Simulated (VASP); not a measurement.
# MoS2 (l.a) in VASP: single point with LDA

Aim: the single point of MoS2 (l.a) with LDA.

Everything below comes from runs of VASP 6.6.1. Logs are shortened: lines on timing, memory, paths and dates and some standing lists are left out, and cuts for length are marked.

## 1. The cell of the first run

The cell holds a slab with vacuum, 3 atoms: a = 3.123 Å, b = 3.123 Å, c = 24.260 Å, α = 90.00°, β = 90.00°, γ = 120.00°.

## 2. Single point, LDA

INCAR reads:

```
SYSTEM = MoS2
  PREC = Accurate
  ENCUT = 400
  EDIFF = 1E-6
  ISMEAR = 0
  SIGMA = 0.04
  LREAL = .FALSE.
  LASPH = .TRUE.
  NELM = 120
  ALGO = Normal
  ISIF = 2
  LWAVE = .FALSE.
  LCHARG = .FALSE.
  LDIPOL = .TRUE.
  IDIPOL = 3
  DIPOL = 0.5 0.5 0.375
  GGA = CA
  NBANDS = 20
  GGA_COMPAT = .FALSE.
  NELMDL = -8
```

KPOINTS reads:

```
Automatic mesh
0
G
  12 12 1
  0 0 0
```

POSCAR reads:

```
MoS2
1.0
    3.1229413423      0.0000000000      0.0000000000
   -1.5614706712      2.7045465370      0.0000000000
    0.0000000000      0.0000000000     24.2600000000
S Mo
2 1
Direct
    0.6666666667      0.3333333333      0.3110766010
    0.6666666667      0.3333333333      0.4390975236
    0.3333333333      0.6666666667      0.3750301610
```

Potentials or basis: VASP PAW LDA potentials, release 64 (S, Mo_sv).

On the command line:

```bash
$ cat potpaw_LDA.64/S/POTCAR potpaw_LDA.64/Mo_sv/POTCAR > POTCAR
$ mpirun -np 1 vasp_std > vasp.out
```

OUTCAR:

```text
SYSTEM = MoS2
   PREC = Accurate
   ENCUT = 400
   EDIFF = 1E-6
   ISMEAR = 0
   LREAL = .FALSE.
   LASPH = .TRUE.
   NELM = 120
   ISIF = 2
   GGA = CA
   NELMDL = -8

 ion  position               nearest neighbor table
   1  0.667  0.333  0.311-   3 2.38   3 2.38   3 2.38
   2  0.667  0.333  0.439-   3 2.38   3 2.38   3 2.38
   3  0.333  0.667  0.375-   1 2.38   1 2.38   1 2.38   2 2.38   2 2.38   2 2.38

  LATTYP: Found a hexagonal cell.
 ALAT       =     3.1229413423
 C/A-ratio  =     7.7683175381

  Lattice vectors:

 A1 = (   3.1229413423,   0.0000000000,   0.0000000000)
 A2 = (  -1.5614706712,   2.7045465370,   0.0000000000)
 A3 = (   0.0000000000,   0.0000000000,  24.2600000000)

Analysis of symmetry for initial positions (statically):
=====================================================================
 Subroutine PRICEL returns:
 Original cell was already a primitive cell.

 Routine SETGRP: Setting up the symmetry group for a
 hexagonal supercell.

 Subroutine GETGRP returns: Found  6 space group operations
 (whereof  6 operations were pure point group operations)
 out of a pool of 24 trial point group operations.

The static configuration has the point symmetry C_3v.

Analysis of symmetry for dynamics (positions and initial velocities):
=====================================================================
 Subroutine PRICEL returns:
 Original cell was already a primitive cell.

 Routine SETGRP: Setting up the symmetry group for a
 hexagonal supercell.

 Subroutine GETGRP returns: Found  6 space group operations
 (whereof  6 operations were pure point group operations)
 out of a pool of 24 trial point group operations.

The dynamic configuration has the point symmetry C_3v.

 Subroutine INISYM returns: Found  6 space group operations
 (whereof  6 operations are pure point group operations),
 and found     1 'primitive' translations

----------------------------------------------------------------------------------------

                                     Primitive cell

  volume of cell :     204.9034

  direct lattice vectors                    reciprocal lattice vectors
     3.122941342  0.000000000  0.000000000     0.320210946  0.184873876  0.000000000
    -1.561470671  2.704546537  0.000000000     0.000000000  0.369747751  0.000000000
     0.000000000  0.000000000 24.260000000     0.000000000  0.000000000  0.041220115

  length of vectors
     3.122941342  3.122941342 24.260000000     0.369747751  0.369747751  0.041220115

  position of ions in fractional coordinates (direct lattice)
     0.666666667  0.333333333  0.311076601
     0.666666667  0.333333333  0.439097524
     0.333333333  0.666666667  0.375030161

  ion indices of the primitive-cell ions
   primitive index   ion index
                 1           1
                 2           2
                 3           3

----------------------------------------------------------------------------------------

 KPOINTS: Automatic mesh

Automatic generation of k-mesh.
 Grid dimensions read from file:
 generate k-points for:   12   12    1

 Generating k-lattice:

  Cartesian coordinates                     Fractional coordinates (reciprocal lattice)
     0.026684245  0.015406156  0.000000000     0.083333333  0.000000000  0.000000000
     0.000000000  0.030812313  0.000000000     0.000000000  0.083333333  0.000000000
     0.000000000  0.000000000  0.041220115     0.000000000  0.000000000  1.000000000

  Length of vectors
     0.030812313  0.030812313  0.041220115

  Shift w.r.t. Gamma in fractional coordinates (k-lattice)
     0.000000000  0.000000000  0.000000000

 Subroutine IBZKPT returns following result:
 ===========================================

 Found     19 irreducible k-points:

 Following reciprocal coordinates:
            Coordinates               Weight
  0.000000  0.000000  0.000000      1.000000
  0.083333  0.000000  0.000000      6.000000
  0.166667 -0.000000  0.000000      6.000000
  0.250000  0.000000  0.000000      6.000000
  0.333333 -0.000000  0.000000      6.000000
  0.416667  0.000000  0.000000      6.000000
[... 11 lines left out ...]
  0.333333  0.250000  0.000000     12.000000
  0.333333  0.333333  0.000000      2.000000
   k-points           NKPTS =     19   k-points in BZ     NKDIM =     19   number of bands    NBANDS=     20
   number of dos      NEDOS =    301   number of ions     NIONS =      3
   total plane-waves  NPLWV =  64000
   dimension x,y,z NGX =    20 NGY =   20 NGZ =  160
   dimension x,y,z NGXF=    40 NGYF=   40 NGZF=  320
   ions per type =               2   1
   NGX,Y,Z   is equivalent  to a cutoff of  10.65, 10.65, 10.96 a.u.
   NGXF,Y,Z  is equivalent  to a cutoff of  21.29, 21.29, 21.93 a.u.
 SYSTEM =  MoS2
   PREC   = accura    normal or accurate (medium, high low for compatibility)
   ISTART =      0    job   : 0-new  1-cont  2-samecut
   ICHARG =      2    charge: 1-file 2-atom 10-const
   ISPIN  =      1    spin polarized calculation?
   LNONCOLLINEAR =      F non collinear calculations
   LSORBIT =      F    spin-orbit coupling
   LASPH  =      T    aspherical Exc in radial PAW
   ENCUT  =  400.0 eV  29.40 Ry    5.42 a.u.   5.09  5.09 39.56*2*pi/ulx,y,z
   NELM   =    120;   NELMIN=  2; NELMDL= -8     # of ELM steps
   EDIFF  = 0.1E-05   stopping-criterion for ELM
   LREAL  =      F    real-space projection
   EDIFFG = 0.1E-04   stopping-criterion for IOM
   NSW    =      0    number of steps for IOM
   IBRION =     -1    ionic relax: 0-MD 1-quasi-New 2-CG
   NFREE  =      0    steps in history (QN), initial steepest desc. (CG)
   ISIF   =      2    stress and relaxation
   ISYM   =      2    0-nonsym 1-usesym 2-fastsym
   POTIM  = 0.5000    time-step for ionic-motion
   TEBEG  =    0.0;   TEEND  =   0.0 temperature during run
   PSTRESS=    0.0 pullay stress
   NELECT =      26.0000    total number of electrons
   NUPDOWN=      -1.0000    fix difference up-down
   EMIN   =  10.00;   EMAX   =-10.00  energy-range for DOS
   EFERMI =   0.00;   METHOD = LEGACY
   ISMEAR =     0;   SIGMA  =   0.04  broadening in eV -4-tet -1-fermi 0-gaus
   EFERMI_NEDOS =   21; number of points for ismear=-14 and -15
   IALGO  =     38    algorithm
   IMIX   =      4    mixing-type and parameters
     AMIX     =   0.40;   BMIX     =  1.00
     AMIX_MAG =   1.60;   BMIX_MAG =  1.00
  volume/ion in A,a.u.               =      68.30       460.92
  Fermi-wavevector in a.u.,A,eV,Ry     =   0.822652  1.554587  9.207833  0.676757
  Thomas-Fermi vector in A             =   1.934025
   LORBIT       =      0    0 simple, 1 ext, 2 COOP (PROOUT), +10 PAW based schemes
   GGA     = CA    functional components
   LHFCALC =     F    Hartree Fock is set to
   AEXX    =    0.0000 exact exchange contribution
   IVDW    =     0    specifies the selected vdW correction
   LEPSILON=     F    determine dielectric tensor
   LRPA    =     F    only Hartree local field effects (RPA)
 non-spin polarized calculation
 Gauss-broadening in eV      SIGMA  =   0.04
  energy-cutoff  :      400.00
  volume of cell :      204.90
 maximum number of plane-waves:      3755
   NGX = 11   NGY = 11   NGZ = 79

 dipolmoment           0.000000      0.000000      0.000082 electrons x Angstroem

 number of electron      26.0000001 magnetization

 dipolmoment           0.000000      0.000000     -0.000112 electrons x Angstroem

 Free energy of the ion-electron system (eV)
  ---------------------------------------------------
  ext. energy  EPLUGINS =         0.00000000
  ---------------------------------------------------
  free energy    TOTEN  =       -24.36513495 eV

  energy without entropy =      -24.36513495  energy(sigma->0) =      -24.36513495

 E-fermi :  -2.4842     XC(G=0):  -3.2855

 val. band max:       -2.8086022914   @ k =   0.3333   0.3333   0.0000
 cond. band min:      -0.9493705430   @ k =   0.3333   0.3333   0.0000
 fundamental gap:      1.8592317484
 Fermi energy:        -2.4841703593

 k-point     1 :       0.0000    0.0000    0.0000
  band No.  band energies     occupation
      1     -63.2131      2.00000
      2     -37.6099      2.00000
      3     -37.3167      2.00000
      4     -37.3167      2.00000
      5     -17.0366      2.00000
      6     -15.6425      2.00000
[... 12 lines left out ...]
     19       2.9710      0.00000
     20       3.4720      0.00000

 k-point     2 :       0.0833    0.0000    0.0000
  band No.  band energies     occupation
      1     -63.2098      2.00000
      2     -37.6036      2.00000
      3     -37.3487      2.00000
      4     -37.3239      2.00000
      5     -16.9238      2.00000
      6     -15.5975      2.00000
[... 12 lines left out ...]
     19       3.1111      0.00000
     20       3.6498      0.00000

 k-point     3 :       0.1667   -0.0000    0.0000
  band No.  band energies     occupation
      1     -63.2006      2.00000
      2     -37.5861      2.00000
      3     -37.4357      2.00000
      4     -37.3436      2.00000
      5     -16.6028      2.00000
      6     -15.4695      2.00000
[... 12 lines left out ...]
     19       3.5176      0.00000
     20       4.0816      0.00000

 k-point     4 :       0.2500    0.0000    0.0000
  band No.  band energies     occupation
      1     -63.1881      2.00000
      2     -37.5623      2.00000
      3     -37.5530      2.00000
      4     -37.3703      2.00000
      5     -16.1258      2.00000
      6     -15.2810      2.00000
[... 314 lines left out ...]
 k-point    18 :       0.3333    0.2500    0.0000
  band No.  band energies     occupation
      1     -63.1583      2.00000
      2     -37.7017      2.00000
      3     -37.5592      2.00000
      4     -37.5055      2.00000
      5     -14.7296      2.00000
      6     -14.7005      2.00000
[... 12 lines left out ...]
     19       5.5113      0.00000
     20       6.5164      0.00000

 k-point    19 :       0.3333    0.3333    0.0000
  band No.  band energies     occupation
      1     -63.1566      2.00000
      2     -37.6669      2.00000
      3     -37.6135      2.00000
      4     -37.5023      2.00000
      5     -14.6544      2.00000
      6     -14.6386      2.00000
[... 12 lines left out ...]
     19       4.8049      0.00000
     20       6.7847      0.00000

------------------------ aborting loop because EDIFF is reached ----------------------------------------

 vacuum level on the upper side and lower side of the slab       (xc-potential included)        -0.009        -0.007

  FORCE on cell =-STRESS in cart. coord.  units (eV):
  Direction    XX          YY          ZZ          XY          YZ          ZX
  --------------------------------------------------------------------------------------
  -------------------------------------------------------------------------------------
  Total       -0.1359842     -0.1359842     -0.1125924      0.0000000     -0.0000000      0.0000000
  in kB       -1.0632857     -1.0632857     -0.8803812      0.0000000     -0.0000000      0.0000000
  external PRESSURE =      -1.0023176 kB  Pullay stress =       0.0000000 kB

 VOLUME and BASIS-vectors are now :
 -----------------------------------------------------------------------------
  energy-cutoff  :      400.00
  volume of cell :      204.90
      direct lattice vectors                 reciprocal lattice vectors
     3.122941342  0.000000000  0.000000000     0.320210946  0.184873876  0.000000000
    -1.561470671  2.704546537  0.000000000     0.000000000  0.369747751  0.000000000
     0.000000000  0.000000000 24.260000000     0.000000000  0.000000000  0.041220115

 POSITION                                       TOTAL-FORCE (eV/Angst)
 -----------------------------------------------------------------------------------
      1.56147      0.90152      7.54672         0.000000     -0.000000     -0.016515
      1.56147      0.90152     10.65251        -0.000000     -0.000000     -0.027820
     -0.00000      1.80303      9.09823        -0.000000      0.000000      0.044334
 -----------------------------------------------------------------------------------
    total drift:                                0.000001     -0.000000      0.000091

  FREE ENERGIE OF THE ION-ELECTRON SYSTEM (eV)
  ---------------------------------------------------
  free  energy   TOTEN  =       -24.3651349489 eV

  energy  without entropy=      -24.3651349489  energy(sigma->0) =      -24.36513495

 vacuum level on the upper side and lower side of the slab         3.339         3.342
```

It took 80 s on 1 thread of Intel Xeon 6975P-C, shared host; peak memory 0.22 GiB.

What came out:

```yaml
Free_energy: -24.3651 eV
Largest_force: 0.044 eV/Å
Band_gap_on_the_k_mesh: 1.86 eV, direct
```

Forces on the atoms (eV/Å):
```
S    0.000  0.000 -0.017
S    0.000  0.000 -0.028
Mo   0.000  0.000  0.044
```
